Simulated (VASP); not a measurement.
# Cr (Im-3m) in VASP: further runs

Runs on Cr. Level: PBE. Tasks: single point, relaxation of cell and atoms.

Program: VASP 6.6.1. These are calculated values, not measurements. Logs are shortened: lines on timing, memory, paths and dates and some standing lists are left out, and cuts for length are marked.

**1. The cell of the first run**

Symmetry: Im-3m, No. 229, cubic system. The conventional cell has a = 2.800 Å, b = 2.800 Å, c = 2.800 Å, α = 90.00°, β = 90.00°, γ = 90.00°. Within 3.2 Å of Cr (site symmetry m-3m) lie 14 Cr at 2.42 to 2.80 Å.

**2. Single point, PBE**

Input file INCAR:

```
SYSTEM = Cr
PREC     = Accurate       ! precision mode
ENCUT    = 500            ! plane-wave cutoff, eV
EDIFF    = 1E-6           ! SCF threshold, eV
ISMEAR   = 0              ! smearing method
SIGMA    = 0.1            ! smearing width, eV
LREAL    = .FALSE.        ! projectors in reciprocal space
LASPH    = .TRUE.         ! aspherical terms in the spheres
NELM     = 120            ! most SCF steps
ALGO     = Normal         ! electronic algorithm
ISIF     = 2              ! what is computed and relaxed
LWAVE    = .FALSE.        ! write WAVECAR
LCHARG   = .FALSE.        ! write CHGCAR
GGA      = PE             ! functional
NBANDS   = 12             ! bands
GGA_COMPAT= .FALSE.
```

Input file KPOINTS:

```
Automatic mesh
0
G
  8 8 8
  0 0 0
```

Input file POSCAR:

```
Cr
1.0
   -1.4000000000      1.4000000000      1.4000000000
    1.4000000000     -1.4000000000      1.4000000000
    1.4000000000      1.4000000000     -1.4000000000
Cr
1
Direct
    0.0000000000      0.0000000000      0.0000000000
```

Potentials or basis: VASP PAW PBE potentials, release 64 (Cr_pv).

On the command line:

```
$ cat potpaw_PBE.64/Cr_pv/POTCAR > POTCAR
$ mpirun -np 1 vasp_std > vasp.out
```

OUTCAR:

```text
SYSTEM = Cr
   PREC = Accurate
   ENCUT = 500
   EDIFF = 1E-6
   ISMEAR = 0
   LREAL = .FALSE.
   LASPH = .TRUE.
   NELM = 120
   ISIF = 2
   GGA = PE

 ion  position               nearest neighbor table
   1  0.000  0.000  0.000-

  LATTYP: Found a body centered cubic cell.
 ALAT       =     2.8000000000

  Lattice vectors:

 A1 = (  -1.4000000000,   1.4000000000,   1.4000000000)
 A2 = (   1.4000000000,  -1.4000000000,   1.4000000000)
 A3 = (   1.4000000000,   1.4000000000,  -1.4000000000)

Analysis of symmetry for initial positions (statically):
=====================================================================
 Subroutine PRICEL returns:
 Original cell was already a primitive cell.

 Routine SETGRP: Setting up the symmetry group for a
 body centered cubic supercell.

 Subroutine GETGRP returns: Found 48 space group operations
 (whereof 48 operations were pure point group operations)
 out of a pool of 48 trial point group operations.

The static configuration has the point symmetry O_h .

Analysis of symmetry for dynamics (positions and initial velocities):
=====================================================================
 Subroutine PRICEL returns:
 Original cell was already a primitive cell.

 Routine SETGRP: Setting up the symmetry group for a
 body centered cubic supercell.

 Subroutine GETGRP returns: Found 48 space group operations
 (whereof 48 operations were pure point group operations)
 out of a pool of 48 trial point group operations.

The dynamic configuration has the point symmetry O_h .

 Subroutine INISYM returns: Found 48 space group operations
 (whereof 48 operations are pure point group operations),
 and found     1 'primitive' translations

----------------------------------------------------------------------------------------

                                     Primitive cell

  volume of cell :      10.9760

  direct lattice vectors                    reciprocal lattice vectors
    -1.400000000  1.400000000  1.400000000     0.000000000  0.357142857  0.357142857
     1.400000000 -1.400000000  1.400000000     0.357142857  0.000000000  0.357142857
     1.400000000  1.400000000 -1.400000000     0.357142857  0.357142857  0.000000000

  length of vectors
     2.424871131  2.424871131  2.424871131     0.505076272  0.505076272  0.505076272

  position of ions in fractional coordinates (direct lattice)
     0.000000000  0.000000000  0.000000000

[... 82 lines left out ...]
   ISYM   =      2    0-nonsym 1-usesym 2-fastsym
   POTIM  = 0.5000    time-step for ionic-motion
   TEBEG  =    0.0;   TEEND  =   0.0 temperature during run
   PSTRESS=    0.0 pullay stress
   NELECT =      12.0000    total number of electrons
   NUPDOWN=      -1.0000    fix difference up-down
   EMIN   =  10.00;   EMAX   =-10.00  energy-range for DOS
   EFERMI =   0.00;   METHOD = LEGACY
   ISMEAR =     0;   SIGMA  =   0.10  broadening in eV -4-tet -1-fermi 0-gaus
   EFERMI_NEDOS =   21; number of points for ismear=-14 and -15
   IALGO  =     38    algorithm
   IMIX   =      4    mixing-type and parameters
     AMIX     =   0.40;   BMIX     =  1.00
     AMIX_MAG =   1.60;   BMIX_MAG =  1.00
  volume/ion in A,a.u.               =      10.98        74.07
  Fermi-wavevector in a.u.,A,eV,Ry     =   1.686503  3.187029 38.698964  2.844294
  Thomas-Fermi vector in A             =   2.769157
   LORBIT       =      0    0 simple, 1 ext, 2 COOP (PROOUT), +10 PAW based schemes
   GGA     = PE    functional components
   LHFCALC =     F    Hartree Fock is set to
   AEXX    =    0.0000 exact exchange contribution
   IVDW    =     0    specifies the selected vdW correction
   LEPSILON=     F    determine dielectric tensor
   LRPA    =     F    only Hartree local field effects (RPA)
 non-spin polarized calculation
 Gauss-broadening in eV      SIGMA  =   0.10
  energy-cutoff  :      500.00
  volume of cell :       10.98
 maximum number of plane-waves:       321
 NGX is ok and might be reduce to    18
   NGX =  9   NGY =  9   NGZ =  9

 number of electron      12.0000013 magnetization

 Free energy of the ion-electron system (eV)
  ---------------------------------------------------
  ext. energy  EPLUGINS =         0.00000000
  ---------------------------------------------------
  free energy    TOTEN  =        -9.48773861 eV

  energy without entropy =       -9.48693889  energy(sigma->0) =       -9.48733875

 E-fermi :  11.5518     XC(G=0): -13.9777

 val. band max:       11.4381279164   @ k =   0.3750   0.0000   0.0000
 cond. band min:      11.6874782913   @ k =  -0.2500   0.2500   0.1250
 fundamental gap:      0.2493503749
 Fermi energy:        11.5518244854

 k-point     1 :       0.0000    0.0000    0.0000
  band No.  band energies     occupation
      1     -30.9749      2.00000
      2     -30.9749      2.00000
      3     -30.9749      2.00000
      4       3.6812      2.00000
      5      10.7109      2.00000
      6      10.7109      2.00000
      7      10.7109      2.00000
      8      12.9018      0.00000
      9      12.9018      0.00000
     10      18.7985      0.00000
     11      34.4211      0.00000
     12      34.4211      0.00000
[... 331 lines left out ...]
 k-point    24 :      -0.3750    0.3750    0.2500
  band No.  band energies     occupation
      1     -31.7663      2.00000
      2     -31.4572      2.00000
      3     -31.3622      2.00000
      4       8.1450      2.00000
      5       8.7770      2.00000
      6      11.2662      1.99995
      7      11.9326      0.00000
      8      13.7085      0.00000
      9      16.3295      0.00000
     10      18.7984      0.00000
     11      25.8207      0.00000
     12      28.5295      0.00000

 [... further k-points ...]

------------------------ aborting loop because EDIFF is reached ----------------------------------------

  FORCE on cell =-STRESS in cart. coord.  units (eV):
  Direction    XX          YY          ZZ          XY          YZ          ZX
  --------------------------------------------------------------------------------------
  -------------------------------------------------------------------------------------
  Total        1.0199705      1.0199705      1.0199705      0.0000000      0.0000000     -0.0000000
  in kB      148.8860797    148.8860797    148.8860797      0.0000000      0.0000000     -0.0000000
  external PRESSURE =     148.8860797 kB  Pullay stress =       0.0000000 kB

 VOLUME and BASIS-vectors are now :
 -----------------------------------------------------------------------------
  energy-cutoff  :      500.00
  volume of cell :       10.98
      direct lattice vectors                 reciprocal lattice vectors
    -1.400000000  1.400000000  1.400000000     0.000000000  0.357142857  0.357142857
     1.400000000 -1.400000000  1.400000000     0.357142857  0.000000000  0.357142857
     1.400000000  1.400000000 -1.400000000     0.357142857  0.357142857  0.000000000

 POSITION                                       TOTAL-FORCE (eV/Angst)
 -----------------------------------------------------------------------------------
      0.00000      0.00000      0.00000         0.000000     -0.000000      0.000000
 -----------------------------------------------------------------------------------
    total drift:                                0.000000      0.000000      0.000000

  FREE ENERGIE OF THE ION-ELECTRON SYSTEM (eV)
  ---------------------------------------------------
  free  energy   TOTEN  =        -9.4877386128 eV

  energy  without entropy=       -9.4869388944  energy(sigma->0) =       -9.48733875
```

It took 2.8 s on 1 thread of Intel Xeon 6975P-C, shared host; peak memory 0.12 GiB.

What came out:

```
Free energy            : -9.4877 eV
Pressure               : 14.9 GPa
Band gap on the k mesh : zero (band 6 reaches 14.31 eV, above the bottom of band 7 at 10.71 eV)
```

Levels at points of the mesh, in eV from the Fermi level:
| k point | band 3 | band 4 | band 5 | band 6 | band 7 | band 8 | band 9 | band 10 |
| --- | --- | --- | --- | --- | --- | --- | --- | --- |
| (0.00, 0.00, 0.00) | -42.53 | -7.87 | -0.84 | -0.84 | -0.84 | 1.35 | 1.35 | 7.25 |
| (0.50, 0.00, 0.00) | -42.54 | -4.54 | -2.50 | 1.36 | 1.42 | 1.72 | 3.18 | 7.24 |
| (0.50, 0.50, 0.50) | -43.26 | -4.49 | -4.49 | 2.76 | 2.76 | 2.76 | 7.24 | 11.25 |

Caveat: the k points lie up to 0.40 Å⁻¹ apart; the run has no spin polarisation.

**3. Single point, PBE**

This run uses another cell than the first one, of 11.56 Å³/atom, 1.053 times its volume.

Input file INCAR:

```
PREC = Accurate
ENCUT = 500
EDIFF = 1E-6
ISMEAR = 0
SIGMA = 0.1
LREAL = False
LASPH = True
NELM = 120
ALGO = Normal
ISIF = 2
LWAVE = False
LCHARG = True
GGA = PE
LELF = True
LVHAR = True
NBANDS = 12
GGA_COMPAT = False
```

Input file KPOINTS:

```
Automatic mesh
0
Gamma
  10 10 10
```

Input file POSCAR:

```
Cr
1.0
   -1.4244740815      1.4244740815      1.4244740815
    1.4244740815     -1.4244740815      1.4244740815
    1.4244740815      1.4244740815     -1.4244740815
Cr
1
Direct
    0.0000000000      0.0000000000      0.0000000000
```

Potentials or basis: VASP PAW PBE potentials, release 64 (Cr_pv).

On the command line:

```
$ cat potpaw_PBE.64/Cr_pv/POTCAR > POTCAR
$ mpirun -np 1 vasp_std > vasp.out
```

Run time: 4.1 s. Hardware: 1 thread of Intel Xeon 6975P-C, shared host; peak memory 0.12 GiB.

The run converged. Its results:

```
Free energy            : -9.5088 eV
Pressure               : -0.5 GPa
Band gap on the k mesh : zero (band 6 reaches 13.37 eV, above the bottom of band 7 at 10.03 eV)
```

Levels at points of the mesh, in eV from the Fermi level:
| k point | band 2 | band 3 | band 4 | band 5 | band 6 | band 7 | band 8 | band 9 | band 10 | band 11 |
| --- | --- | --- | --- | --- | --- | --- | --- | --- | --- | --- |
| (0.00, 0.00, 0.00) | -42.79 | -42.79 | -7.89 | -0.96 | -0.96 | -0.96 | 1.09 | 1.09 | 7.04 | 22.26 |
| (0.50, 0.00, 0.00) | -43.07 | -42.79 | -4.47 | -2.50 | 1.08 | 1.09 | 1.42 | 2.77 | 7.03 | 9.86 |
| (0.50, 0.50, 0.50) | -43.41 | -43.41 | -4.35 | -4.35 | 2.38 | 2.38 | 2.38 | 7.03 | 10.57 | 10.57 |

Caveat: the run has no spin polarisation. Spin polarisation is off, so any magnetic state and its effect on volume and gap are missing.

**4. Relaxation of cell and atoms, PBE**

Input file INCAR:

```
PREC = Accurate ; ENCUT = 500
EDIFF = 1E-7 ; ISMEAR = 0
SIGMA = 0.1 ; LREAL = F
LASPH = T ; NELM = 120
ALGO = Normal ; ISIF = 3
LWAVE = F ; LCHARG = F
GGA = PE ; IBRION = 2
NSW = 100 ; EDIFFG = -0.05
GGA_COMPAT = F ; NELMIN = 4
```

Input file KPOINTS:

```
regular mesh
0
Gamma
  10 10 10
```

Input file POSCAR:

```
Cr
1.0
   -1.4000000000      1.4000000000      1.4000000000
    1.4000000000     -1.4000000000      1.4000000000
    1.4000000000      1.4000000000     -1.4000000000
Cr
1
Direct
    0.0000000000      0.0000000000      0.0000000000
```

Potentials or basis: VASP PAW PBE potentials, release 64 (Cr_pv).

On the command line:

```
$ cat potpaw_PBE.64/Cr_pv/POTCAR > POTCAR
$ mpirun -np 1 vasp_std > vasp.out
```

OUTCAR:

```text
PREC = Accurate
   ENCUT = 500
   EDIFF = 1E-7
   ISMEAR = 0
   LREAL = F
   LASPH = T
   NELM = 120
   ISIF = 3
   GGA = PE
   IBRION = 2
   NSW = 100
   EDIFFG = -0.05
   NELMIN = 4

 ion  position               nearest neighbor table
   1  0.000  0.000  0.000-

  LATTYP: Found a body centered cubic cell.
 ALAT       =     2.8000000000

  Lattice vectors:

 A1 = (  -1.4000000000,   1.4000000000,   1.4000000000)
 A2 = (   1.4000000000,  -1.4000000000,   1.4000000000)
 A3 = (   1.4000000000,   1.4000000000,  -1.4000000000)

Analysis of symmetry for initial positions (statically):
=====================================================================
 Subroutine PRICEL returns:
 Original cell was already a primitive cell.

 Routine SETGRP: Setting up the symmetry group for a
 body centered cubic supercell.

 Subroutine GETGRP returns: Found 48 space group operations
 (whereof 48 operations were pure point group operations)
 out of a pool of 48 trial point group operations.

The static configuration has the point symmetry O_h .

Analysis of symmetry for dynamics (positions and initial velocities):
=====================================================================
 Subroutine PRICEL returns:
 Original cell was already a primitive cell.

 Routine SETGRP: Setting up the symmetry group for a
 body centered cubic supercell.

 Subroutine GETGRP returns: Found 48 space group operations
 (whereof 48 operations were pure point group operations)
 out of a pool of 48 trial point group operations.

The dynamic configuration has the point symmetry O_h .

 Subroutine INISYM returns: Found 48 space group operations
 (whereof 48 operations are pure point group operations),
 and found     1 'primitive' translations

----------------------------------------------------------------------------------------

                                     Primitive cell

  volume of cell :      10.9760

  direct lattice vectors                    reciprocal lattice vectors
[... 116 lines left out ...]
 conjugate gradient relaxation of ions
 non-spin polarized calculation
 Gauss-broadening in eV      SIGMA  =   0.10
  energy-cutoff  :      500.00
  volume of cell :       10.98
 maximum number of plane-waves:       321
 NGX is ok and might be reduce to    18
   NGX =  9   NGY =  9   NGZ =  9

--------------------------------------- Ionic step        1  -------------------------------------------

 number of electron      12.0000013 magnetization

 Free energy of the ion-electron system (eV)
  ---------------------------------------------------
  ext. energy  EPLUGINS =         0.00000000
  ---------------------------------------------------
  free energy    TOTEN  =        -9.48360161 eV

  energy without entropy =       -9.47928134  energy(sigma->0) =       -9.48144147

------------------------ aborting loop because EDIFF is reached ----------------------------------------

  FORCE on cell =-STRESS in cart. coord.  units (eV):
  Direction    XX          YY          ZZ          XY          YZ          ZX
  --------------------------------------------------------------------------------------
  -------------------------------------------------------------------------------------
  Total        0.9885784      0.9885784      0.9885784     -0.0000000      0.0000000      0.0000000
  in kB      144.3037437    144.3037437    144.3037437     -0.0000000      0.0000000      0.0000000
  external PRESSURE =     144.3037437 kB  Pullay stress =       0.0000000 kB
[... 22 lines left out ...]
--------------------------------------- Ionic step        2  -------------------------------------------

 number of electron      12.0000011 magnetization

 E-fermi :   9.7682     XC(G=0): -13.1709

 val. band max:        9.7350048089   @ k =  -0.2000   0.3000   0.1000
 cond. band min:       9.8079763391   @ k =  -0.3000   0.3000   0.3000
 fundamental gap:      0.0729715301
 Fermi energy:         9.7681730433

 k-point     1 :       0.0000    0.0000    0.0000
  band No.  band energies     occupation
      1     -33.1195      2.00000
      2     -33.1195      2.00000
      3     -33.1195      2.00000
      4       2.2289      2.00000
      5       8.9211      2.00000
      6       8.9211      2.00000
      7       8.9211      2.00000
      8      10.7487      0.00000
      9      10.7487      0.00000
     10      16.7706      0.00000
[... 333 lines left out ...]
--------------------------------------- Ionic step        3  -------------------------------------------

 number of electron      11.9999994 magnetization

 Free energy of the ion-electron system (eV)
  ---------------------------------------------------
  ext. energy  EPLUGINS =         0.00000000
  ---------------------------------------------------
  free energy    TOTEN  =        -9.50763211 eV

  energy without entropy =       -9.50290184  energy(sigma->0) =       -9.50526697

 E-fermi :  11.0069     XC(G=0): -13.6777

 val. band max:       10.9502057447   @ k =   0.1000   0.1000   0.0000
 cond. band min:      11.0176466237   @ k =   0.4000   0.0000   0.0000
 fundamental gap:      0.0674408790
 Fermi energy:        11.0068758046

 k-point     1 :       0.0000    0.0000    0.0000
  band No.  band energies     occupation
      1     -31.7793      2.00000
      2     -31.7793      2.00000
      3     -31.7793      2.00000
      4       3.1157      2.00000
      5      10.0430      2.00000
      6      10.0430      2.00000
      7      10.0430      2.00000
      8      12.0950      0.00000
      9      12.0950      0.00000
     10      18.0457      0.00000
[... 327 lines left out ...]
  FREE ENERGIE OF THE ION-ELECTRON SYSTEM (eV)
  ---------------------------------------------------
  free  energy   TOTEN  =        -9.5076321066 eV

  energy  without entropy=       -9.5029018365  energy(sigma->0) =       -9.50526697

 reached required accuracy - stopping structural energy minimisation
```

OSZICAR:

```text
N       E                     dE             d eps       ncg     rms          rms(c)
DAV:   1     0.718819754755E+02    0.71882E+02   -0.73270E+03   940   0.143E+03
DAV:   2    -0.980943798043E+01   -0.81691E+02   -0.79158E+02   944   0.322E+02
DAV:   3    -0.110699701024E+02   -0.12605E+01   -0.12466E+01  1022   0.475E+01
DAV:   4    -0.110796684478E+02   -0.96983E-02   -0.96964E-02  1064   0.396E+00
[... 27 lines left out ...]
DAV:   5    -0.950769566572E+01    0.31806E-03   -0.46837E-04   994   0.285E-01    0.870E-02
DAV:   6    -0.950763225283E+01    0.63413E-04   -0.18690E-05   990   0.791E-02    0.632E-03
DAV:   7    -0.950763165976E+01    0.59307E-06   -0.15010E-06   970   0.189E-02    0.162E-03
DAV:   8    -0.950763207013E+01   -0.41038E-06   -0.18677E-08   508   0.186E-03    0.545E-04
DAV:   9    -0.950763210663E+01   -0.36493E-07   -0.12975E-08   470   0.185E-03
   3 F= -.95076321E+01 E0= -.95052670E+01  d E =-.240305E-01
```

Wall time 8.1 s (1 thread of Intel Xeon 6975P-C, shared host); peak memory 0.12 GiB.

Results:

```yaml
Free_energy: -9.5076 eV
Relaxed_volume: 11.55 Å³/atom
Relaxed_cell: a = 2.466 Å, b = 2.466 Å, c = 2.466 Å, α = 109.47°, β = 109.47°, γ = 109.47°
Space_group_after_relaxing_to_0.05_Å: Im-3m (No. 229)
Energy_gained_by_relaxing: 24.0 meV/atom
Ionic_steps: 3
Pressure_after_relaxing: -0.4 GPa
Band_gap_on_the_k_mesh: zero (band 6 reaches 13.39 eV, above the bottom of band 7 at 10.04 eV)
```

The path:
```tsv
step	energy change (eV)	largest force (eV/Å)	pressure (GPa)	volume (Å³)
1	0.0000	0.0000	14.43	10.98
2	0.0480	0.0000	-19.63	12.62
3	-0.0240	0.0000	-0.35	11.55
```

Final structure:
```cif
data_structure
_symmetry_space_group_name_H-M 'P 1'
_symmetry_Int_Tables_number 1
_cell_length_a 2.4664
_cell_length_b 2.4664
_cell_length_c 2.4664
_cell_angle_alpha 109.471
_cell_angle_beta 109.471
_cell_angle_gamma 109.471
_cell_volume 11.55
loop_
_atom_site_label
_atom_site_type_symbol
_atom_site_fract_x
_atom_site_fract_y
_atom_site_fract_z
_atom_site_occupancy
Cr1 Cr 0.00000 0.00000 0.00000 1
```

Caveat: the run has no spin polarisation. Spin polarisation is off, so any magnetic state and its effect on volume and gap are missing.

[end of part 1 of 2]
